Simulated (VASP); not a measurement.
# WS2 (r.ap) in VASP: single point with PBEsol

Aim: the single point of WS2 (r.ap) with PBEsol.

All numbers are computed with VASP 6.6.1; they aren't measurements. Logs are shortened: lines on timing, memory, paths and dates and some standing lists are left out, and cuts for length are marked.

## 1. The cell of the first run

The cell holds a slab with vacuum, 3 atoms: a = 3.174 Å, b = 3.174 Å, c = 21.340 Å, α = 90.00°, β = 90.00°, γ = 120.00°.

## 2. Single point, PBEsol

The input, INCAR:

```
PREC = Accurate
ENCUT = 400
EDIFF = 1E-6
ISMEAR = 0
SIGMA = 0.04
LREAL = F
LASPH = T
NELM = 120
ALGO = Normal
ISIF = 2
LWAVE = F
LCHARG = F
LDIPOL = T
IDIPOL = 3
DIPOL = 0.5 0.5 0.426
GGA = PS
NBANDS = 20
GGA_COMPAT = F
NELMDL = -8
```

The input, KPOINTS:

```
Automatic mesh
0
Gamma
  12 12 1
```

The input, POSCAR:

```
WS2
1.0
    3.1741876638      0.0000000000      0.0000000000
   -1.5870938319      2.7489271532      0.0000000000
    0.0000000000      0.0000000000     21.3400000000
S W
2 1
Direct
    0.6666666667      0.3333333333      0.3524308912
    0.6666666667      0.3333333333      0.4987902617
    0.3333333333      0.6666666667      0.4256117895
```

Potentials or basis: VASP PAW PBE potentials, release 64 (S, W_sv).

The run is started by

```bash
cat potpaw_PBE.64/S/POTCAR potpaw_PBE.64/W_sv/POTCAR > POTCAR
mpirun -np 1 vasp_std > vasp.out
```

OUTCAR:

```text
PREC = Accurate
   ENCUT = 400
   EDIFF = 1E-6
   ISMEAR = 0
   LREAL = F
   LASPH = T
   NELM = 120
   ISIF = 2
   GGA = PS
   NELMDL = -8

 ion  position               nearest neighbor table
   1  0.667  0.333  0.352-   3 2.41   3 2.41   3 2.41
   2  0.667  0.333  0.499-   3 2.41   3 2.41   3 2.41
   3  0.333  0.667  0.426-   2 2.41   2 2.41   2 2.41   1 2.41   1 2.41   1 2.41

  LATTYP: Found a hexagonal cell.
 ALAT       =     3.1741876638
 C/A-ratio  =     6.7229799433

  Lattice vectors:

 A1 = (   3.1741876638,   0.0000000000,   0.0000000000)
 A2 = (  -1.5870938319,   2.7489271532,   0.0000000000)
 A3 = (   0.0000000000,   0.0000000000,  21.3400000000)

Analysis of symmetry for initial positions (statically):
=====================================================================
 Subroutine PRICEL returns:
 Original cell was already a primitive cell.

 Routine SETGRP: Setting up the symmetry group for a
 hexagonal supercell.

 Subroutine GETGRP returns: Found 12 space group operations
 (whereof  6 operations were pure point group operations)
 out of a pool of 24 trial point group operations.

The static configuration has the point symmetry C_3v.
 The point group associated with its full space group is D_3h.

Analysis of symmetry for dynamics (positions and initial velocities):
=====================================================================
 Subroutine PRICEL returns:
 Original cell was already a primitive cell.

 Routine SETGRP: Setting up the symmetry group for a
 hexagonal supercell.

 Subroutine GETGRP returns: Found 12 space group operations
 (whereof  6 operations were pure point group operations)
 out of a pool of 24 trial point group operations.

The dynamic configuration has the point symmetry C_3v.
 The point group associated with its full space group is D_3h.

 Subroutine INISYM returns: Found 12 space group operations
 (whereof  6 operations are pure point group operations),
 and found     1 'primitive' translations

----------------------------------------------------------------------------------------

                                     Primitive cell

  volume of cell :     186.2045

  direct lattice vectors                    reciprocal lattice vectors
     3.174187664  0.000000000  0.000000000     0.315041234  0.181889142  0.000000000
    -1.587093832  2.748927153  0.000000000     0.000000000  0.363778283  0.000000000
     0.000000000  0.000000000 21.340000000     0.000000000  0.000000000  0.046860356

  length of vectors
     3.174187664  3.174187664 21.340000000     0.363778283  0.363778283  0.046860356

  position of ions in fractional coordinates (direct lattice)
     0.666666667  0.333333333  0.352430891
     0.666666667  0.333333333  0.498790262
     0.333333333  0.666666667  0.425611790

  ion indices of the primitive-cell ions
   primitive index   ion index
                 1           1
                 2           2
                 3           3

----------------------------------------------------------------------------------------

 KPOINTS: Automatic mesh

Automatic generation of k-mesh.
 Grid dimensions read from file:
 generate k-points for:   12   12    1

 Generating k-lattice:

  Cartesian coordinates                     Fractional coordinates (reciprocal lattice)
     0.026253436  0.015157428  0.000000000     0.083333333  0.000000000  0.000000000
     0.000000000  0.030314857  0.000000000     0.000000000  0.083333333  0.000000000
     0.000000000  0.000000000  0.046860356     0.000000000  0.000000000  1.000000000

  Length of vectors
     0.030314857  0.030314857  0.046860356

  Shift w.r.t. Gamma in fractional coordinates (k-lattice)
     0.000000000  0.000000000  0.000000000

 Subroutine IBZKPT returns following result:
 ===========================================

 Found     19 irreducible k-points:

 Following reciprocal coordinates:
            Coordinates               Weight
  0.000000  0.000000  0.000000      1.000000
  0.083333  0.000000  0.000000      6.000000
  0.166667  0.000000  0.000000      6.000000
  0.250000 -0.000000  0.000000      6.000000
  0.333333  0.000000  0.000000      6.000000
  0.416667  0.000000  0.000000      6.000000
[... 11 lines left out ...]
  0.333333  0.250000  0.000000     12.000000
  0.333333  0.333333  0.000000      2.000000
   k-points           NKPTS =     19   k-points in BZ     NKDIM =     19   number of bands    NBANDS=     20
   number of dos      NEDOS =    301   number of ions     NIONS =      3
   total plane-waves  NPLWV =  80640
   dimension x,y,z NGX =    24 NGY =   24 NGZ =  140
   dimension x,y,z NGXF=    48 NGYF=   48 NGZF=  280
   ions per type =               2   1
   NGX,Y,Z   is equivalent  to a cutoff of  12.57, 12.57, 10.91 a.u.
   NGXF,Y,Z  is equivalent  to a cutoff of  25.14, 25.14, 21.81 a.u.
 SYSTEM =  unknown system
   PREC   = accura    normal or accurate (medium, high low for compatibility)
   ISTART =      0    job   : 0-new  1-cont  2-samecut
   ICHARG =      2    charge: 1-file 2-atom 10-const
   ISPIN  =      1    spin polarized calculation?
   LNONCOLLINEAR =      F non collinear calculations
   LSORBIT =      F    spin-orbit coupling
   LASPH  =      T    aspherical Exc in radial PAW
   ENCUT  =  400.0 eV  29.40 Ry    5.42 a.u.   5.18  5.18 34.80*2*pi/ulx,y,z
   NELM   =    120;   NELMIN=  2; NELMDL= -8     # of ELM steps
   EDIFF  = 0.1E-05   stopping-criterion for ELM
   LREAL  =      F    real-space projection
   EDIFFG = 0.1E-04   stopping-criterion for IOM
   NSW    =      0    number of steps for IOM
   IBRION =     -1    ionic relax: 0-MD 1-quasi-New 2-CG
   NFREE  =      0    steps in history (QN), initial steepest desc. (CG)
   ISIF   =      2    stress and relaxation
   ISYM   =      2    0-nonsym 1-usesym 2-fastsym
   POTIM  = 0.5000    time-step for ionic-motion
   TEBEG  =    0.0;   TEEND  =   0.0 temperature during run
   PSTRESS=    0.0 pullay stress
   NELECT =      26.0000    total number of electrons
   NUPDOWN=      -1.0000    fix difference up-down
   EMIN   =  10.00;   EMAX   =-10.00  energy-range for DOS
   EFERMI =   0.00;   METHOD = LEGACY
   ISMEAR =     0;   SIGMA  =   0.04  broadening in eV -4-tet -1-fermi 0-gaus
   EFERMI_NEDOS =   21; number of points for ismear=-14 and -15
   IALGO  =     38    algorithm
   IMIX   =      4    mixing-type and parameters
     AMIX     =   0.40;   BMIX     =  1.00
     AMIX_MAG =   1.60;   BMIX_MAG =  1.00
  volume/ion in A,a.u.               =      62.07       418.86
  Fermi-wavevector in a.u.,A,eV,Ry     =   0.849316  1.604974  9.814390  0.721337
  Thomas-Fermi vector in A             =   1.965117
   LORBIT       =      0    0 simple, 1 ext, 2 COOP (PROOUT), +10 PAW based schemes
   GGA     = PS    functional components
   LHFCALC =     F    Hartree Fock is set to
   AEXX    =    0.0000 exact exchange contribution
   IVDW    =     0    specifies the selected vdW correction
   LEPSILON=     F    determine dielectric tensor
   LRPA    =     F    only Hartree local field effects (RPA)
 non-spin polarized calculation
 Gauss-broadening in eV      SIGMA  =   0.04
  energy-cutoff  :      400.00
  volume of cell :      186.20
 maximum number of plane-waves:      3421
 NGX is ok and might be reduce to    24
   NGX = 11   NGY = 11   NGZ = 69

 dipolmoment           0.000000      0.000000     -0.000000 electrons x Angstroem

 number of electron      25.9999997 magnetization

 dipolmoment           0.000000      0.000000      0.000349 electrons x Angstroem

 Free energy of the ion-electron system (eV)
  ---------------------------------------------------
  ext. energy  EPLUGINS =         0.00000000
  ---------------------------------------------------
  free energy    TOTEN  =       -25.24023213 eV

  energy without entropy =      -25.24023213  energy(sigma->0) =      -25.24023213

 E-fermi :  -1.7409     XC(G=0):  -3.6542

 val. band max:       -2.1710228306   @ k =   0.3333   0.3333   0.0000
 cond. band min:      -0.3460452464   @ k =   0.3333   0.3333   0.0000
 fundamental gap:      1.8249775842
 Fermi energy:        -1.7408714010

 k-point     1 :       0.0000    0.0000    0.0000
  band No.  band energies     occupation
      1     -76.1131      2.00000
      2     -40.3656      2.00000
      3     -40.2029      2.00000
      4     -40.2029      2.00000
      5     -16.9555      2.00000
      6     -15.2709      2.00000
[... 12 lines left out ...]
     19       3.3169      0.00000
     20       3.4269      0.00000

 k-point     2 :       0.0833    0.0000    0.0000
  band No.  band energies     occupation
      1     -76.1119      2.00000
      2     -40.3614      2.00000
      3     -40.2266      2.00000
      4     -40.2084      2.00000
      5     -16.8386      2.00000
      6     -15.2286      2.00000
[... 12 lines left out ...]
     19       3.4552      0.00000
     20       3.7340      0.00000

 k-point     3 :       0.1667    0.0000    0.0000
  band No.  band energies     occupation
      1     -76.1087      2.00000
      2     -40.3497      2.00000
      3     -40.2910      2.00000
      4     -40.2234      2.00000
      5     -16.5056      2.00000
      6     -15.1084      2.00000
[... 12 lines left out ...]
     19       3.8555      0.00000
     20       4.3458      0.00000

 k-point     4 :       0.2500   -0.0000    0.0000
  band No.  band energies     occupation
      1     -76.1043      2.00000
      2     -40.3778      2.00000
      3     -40.3337      2.00000
      4     -40.2438      2.00000
      5     -16.0104      2.00000
      6     -14.9316      2.00000
[... 12 lines left out ...]
     19       4.4726      0.00000
     20       4.9617      0.00000

 k-point     5 :       0.3333    0.0000    0.0000
  band No.  band energies     occupation
      1     -76.0999      2.00000
      2     -40.4633      2.00000
      3     -40.3176      2.00000
      4     -40.2642      2.00000
      5     -15.4492      2.00000
      6     -14.7370      2.00000
[... 12 lines left out ...]
     19       5.1208      0.00000
     20       5.2122      0.00000

 k-point     6 :       0.4167    0.0000    0.0000
  band No.  band energies     occupation
      1     -76.0967      2.00000
      2     -40.5251      2.00000
      3     -40.3059      2.00000
      4     -40.2790      2.00000
      5     -14.9746      2.00000
      6     -14.5804      2.00000
[... 12 lines left out ...]
     19       5.3797      0.00000
     20       5.5307      0.00000

 k-point     7 :       0.5000   -0.0000    0.0000
  band No.  band energies     occupation
      1     -76.0955      2.00000
      2     -40.5475      2.00000
      3     -40.3015      2.00000
      4     -40.2844      2.00000
      5     -14.7812      2.00000
      6     -14.5194      2.00000
[... 12 lines left out ...]
     19       5.4761      0.00000
     20       5.7702      0.00000
[... 162 lines left out ...]
 k-point    15 :       0.3333    0.1667    0.0000
  band No.  band energies     occupation
      1     -76.0955      2.00000
      2     -40.5046      2.00000
      3     -40.3290      2.00000
      4     -40.3016      2.00000
      5     -14.8052      2.00000
      6     -14.4994      2.00000
[... 12 lines left out ...]
     19       6.1194      0.00000
     20       6.3471      0.00000

 k-point    16 :       0.4167    0.1667    0.0000
  band No.  band energies     occupation
      1     -76.0945      2.00000
      2     -40.5195      2.00000
      3     -40.3385      2.00000
      4     -40.2978      2.00000
      5     -14.6350      2.00000
      6     -14.4404      2.00000
[... 12 lines left out ...]
     19       6.4822      0.00000
     20       7.1013      0.00000

 k-point    17 :       0.2500    0.2500    0.0000
  band No.  band energies     occupation
      1     -76.0955      2.00000
      2     -40.4842      2.00000
      3     -40.3500      2.00000
      4     -40.3016      2.00000
      5     -14.8130      2.00000
      6     -14.4927      2.00000
[... 12 lines left out ...]
     19       5.8998      0.00000
     20       6.3688      0.00000

 k-point    18 :       0.3333    0.2500    0.0000
  band No.  band energies     occupation
      1     -76.0939      2.00000
      2     -40.4883      2.00000
      3     -40.3846      2.00000
      4     -40.2957      2.00000
      5     -14.5505      2.00000
      6     -14.3919      2.00000
[... 12 lines left out ...]
     19       5.6031      0.00000
     20       6.9930      0.00000

 k-point    19 :       0.3333    0.3333    0.0000
  band No.  band energies     occupation
      1     -76.0933      2.00000
      2     -40.4612      2.00000
      3     -40.4263      2.00000
      4     -40.2935      2.00000
      5     -14.4550      2.00000
      6     -14.3490      2.00000
[... 12 lines left out ...]
     19       4.9377      0.00000
     20       7.1899      0.00000

------------------------ aborting loop because EDIFF is reached ----------------------------------------

 vacuum level on the upper side and lower side of the slab       (xc-potential included)        -0.196        -0.203

  FORCE on cell =-STRESS in cart. coord.  units (eV):
  Direction    XX          YY          ZZ          XY          YZ          ZX
  --------------------------------------------------------------------------------------
  -------------------------------------------------------------------------------------
  Total       -0.9640135     -0.9640135     -0.2789200      0.0000000      0.0000000      0.0000000
  in kB       -8.2947528     -8.2947528     -2.3999377      0.0000000      0.0000000      0.0000000
  external PRESSURE =      -6.3298145 kB  Pullay stress =       0.0000000 kB

 VOLUME and BASIS-vectors are now :
 -----------------------------------------------------------------------------
  energy-cutoff  :      400.00
  volume of cell :      186.20
      direct lattice vectors                 reciprocal lattice vectors
     3.174187664  0.000000000  0.000000000     0.315041234  0.181889142  0.000000000
    -1.587093832  2.748927153  0.000000000     0.000000000  0.363778283  0.000000000
     0.000000000  0.000000000 21.340000000     0.000000000  0.000000000  0.046860356

 POSITION                                       TOTAL-FORCE (eV/Angst)
 -----------------------------------------------------------------------------------
      1.58709      0.91631      7.52088        -0.000000      0.000000      0.081218
      1.58709      0.91631     10.64418        -0.000000      0.000000     -0.081218
     -0.00000      1.83262      9.08256         0.000000     -0.000000      0.000000
 -----------------------------------------------------------------------------------
    total drift:                               -0.000000     -0.000000      0.051824

  FREE ENERGIE OF THE ION-ELECTRON SYSTEM (eV)
  ---------------------------------------------------
  free  energy   TOTEN  =       -25.2402321288 eV

  energy  without entropy=      -25.2402321288  energy(sigma->0) =      -25.24023213

 vacuum level on the upper side and lower side of the slab         3.387         3.380
```

Wall time 46 s (1 thread of AMD EPYC 9R45 (Zen 5), shared host); peak memory 0.23 GiB.

Results:

```
Free energy            : -25.2402 eV
Largest force          : 0.081 eV/Å
Band gap on the k mesh : 1.82 eV, direct
```

Forces on the atoms (eV/Å):
```
S    0.000  0.000  0.081
S    0.000  0.000 -0.081
W    0.000  0.000  0.000
```

Levels at points of the mesh, in eV from the valence-band top:
```tsv
k point	band 9	band 10	band 11	band 12	band 13	band 14	band 15	band 16	band 17	band 18
(0.00, 0.00, 0.00)	-2.88	-2.09	-1.62	-1.62	-0.03	2.92	2.92	3.12	3.12	5.04
(0.50, 0.00, 0.00)	-4.45	-3.43	-2.11	-1.25	-0.93	2.89	3.34	4.07	4.80	5.10
```

Caveat: the PAW data sets were made with another functional, which shifts forces and pressure a little; spin-orbit coupling is left out, which moves the levels of the heavy elements.
